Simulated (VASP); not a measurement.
Runs of VASP 6.6.1 on MgSe. The structure is that of space group Fm-3m (No. 225), or close to it. The cells are those of the table. 

| cell | k mesh | smearing | gap on the mesh (eV) | pressure (GPa) |
| --- | --- | --- | --- | --- |
| a = 3.854 Å, angles 60.0°, 2 atoms | 6 × 6 × 6 | gaussian 0.1 eV | 1.80 | (b) |
| a = 3.897 Å, angles 60.0°, 2 atoms | 6 × 6 × 6 | gaussian 0.1 eV | 1.74 | -0.2 |
| a = 3.912 Å, angles 60.0°, 2 atoms | 4 × 4 × 4 | gaussian 0.15 eV | 1.69 | -0.5 |
| a = 3.899 Å, angles 60.0°, 2 atoms | 4 × 4 × 4 | gaussian 0.15 eV | 1.71 | 0.1 |
| a = 3.908 Å, angles 60.0°, 2 atoms | 4 × 4 × 4 | gaussian 0.15 eV | 1.70 | -0.3 |
| a = 3.898 Å, angles 120.1, 120.1, 89.9°, 2 atoms | 5 × 5 × 5 | gaussian 0.15 eV | (a) | (c) |

Alike in all rows: task single point; level PBE; potentials or basis VASP PAW PBE potentials, release 64 (Mg, Se); no spin polarisation; cutoff (eV) 600.

Task: Estimate the missing entries.

Result: (a) 2.13; (b) 1.9; (c) -0.1.

Caveats: some runs use coarse meshes.

A k mesh can miss the band edges, and the runs leave out spin-orbit coupling on Se.

Cost: 6 timed runs behind this (PBE single point; inputs of 2 atoms) needed 3.4 to 5.2 s of wall time each (median 4.7 s), on one MPI rank of Intel Xeon 6975P-C (Granite Rapids). Launch command: `mpirun -np 1 vasp_std > vasp.out`. The hosts were shared, so the times are rough.
